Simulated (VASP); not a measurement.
Input of a VASP 6.6.1 run:

Contents of INCAR:

```
SYSTEM = C
  PREC = Accurate
  ENCUT = 600
  EDIFF = 1E-8
  ISMEAR = 0
  SIGMA = 0.01
  LREAL = .FALSE.
  LASPH = .TRUE.
  NELM = 60
  ALGO = Normal
  ISIF = 3
  LWAVE = .FALSE.
  LCHARG = .FALSE.
  GGA = PS
  NBANDS = 11
  IBRION = 6
  NFREE = 2
  POTIM = 0.015
  NSW = 1
```

File KPOINTS:

```
Automatic mesh
0
G
  12 12 12
  0 0 0
```

POSCAR

```
C
1.0
    0.0000000000      1.7630949044      1.7630949044
    1.7630949044      0.0000000000      1.7630949044
    1.7630949044      1.7630949044      0.0000000000
C
2
Direct
    0.5000000000      0.5000000000      0.5000000000
    0.7500000000      0.7500000000      0.7500000000
```

Potentials or basis: VASP PAW PBE potentials, release 64 (C).

Run with:

```sh
$ cat potpaw_PBE.64/C/POTCAR > POTCAR
$ mpirun -np 1 vasp_std > vasp.out
```

(1) Predict the elastic constants C11, C12, C44.

(2) What does it give for the Voigt bulk modulus?

(3) Predict the highest phonon frequency at Γ.

Answers

(1) 1125, 173, 606 GPa.

(2) 491 GPa.

(3) 1341 cm⁻¹.

Pressure term: the cell is under a pressure of 11.5 GPa, the mean of the first three numbers on OUTCAR's first "in kB" line. By the convention of its IBRION = 6 tables, VASP leaves the pressure out of the nine constants of the upper-left block (C11, C12, …, C33). The slopes of stress against strain, which give the moduli and decide stability, include it. So 11.5 GPa was added to those nine, and the others, such as C44, are unchanged. That makes C11 1125 GPa in place of 1114, and the Voigt bulk modulus 491 GPa in place of 479.

Caveat: the cell is under stress, which shifts elastic constants; the PAW data sets were made with another functional, which shifts forces and pressure a little.

The PBEsol elastic-constant run behind this (2 atoms in its input) took 7.1 min (wall time) on one MPI rank of Intel Xeon 8259CL. The host was shared with other jobs.
